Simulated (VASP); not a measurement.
Write the native input for VASP 6.6.1 that does the following.

| Property | Result |
| --- | --- |
| Task | single point |
| Functional | PBE |
| Potentials or basis | VASP PAW PBE potentials, release 64 (Al, N) |
| Cutoff | 600 eV |
| k mesh | 6 × 6 × 6 |
| Occupations | gaussian, width 0.01 eV |
| Spin | no spin polarisation |
| Dipole correction | no |
| Further INCAR settings | ALGO = Normal; EDIFF = 1e-06; NBANDS = 11 |

The structure of AlN lies in POSCAR:

```
AlN
1.0
    0.0000000000      2.1839935596      2.1839935596
    2.1839935596      0.0000000000      2.1839935596
    2.1839935596      2.1839935596      0.0000000000
Al N
1 1
Direct
    0.0000000000      0.0000000000      0.0000000000
    0.2500000000      0.2500000000      0.2500000000
```

One way to write it, as run:

INCAR

```
  PREC = Accurate
  ENCUT = 600
  EDIFF = 1E-6
  ISMEAR = 0
  SIGMA = 0.01
  LREAL = False
  LASPH = True
  NELM = 120
  ALGO = Normal
  ISIF = 2
  LWAVE = False
  LCHARG = False
  GGA = PE
  NBANDS = 11
  GGA_COMPAT = False
```

KPOINTS

```
Automatic mesh
0
Gamma
  6 6 6
```

Potentials or basis: VASP PAW PBE potentials, release 64 (Al, N).

The run is started by

```console
$ cat potpaw_PBE.64/Al/POTCAR potpaw_PBE.64/N/POTCAR > POTCAR
$ mpirun -np 1 vasp_std > vasp.out
```

It gave:

The pressure is 4.5 GPa. The band gap on the k mesh is 3.32 eV (least direct gap 4.20 eV).

Caveat: the cell stands under pressure.

It took 13 s on 1 thread of Intel Xeon 8481C (shared host), peak memory 0.14 GiB.
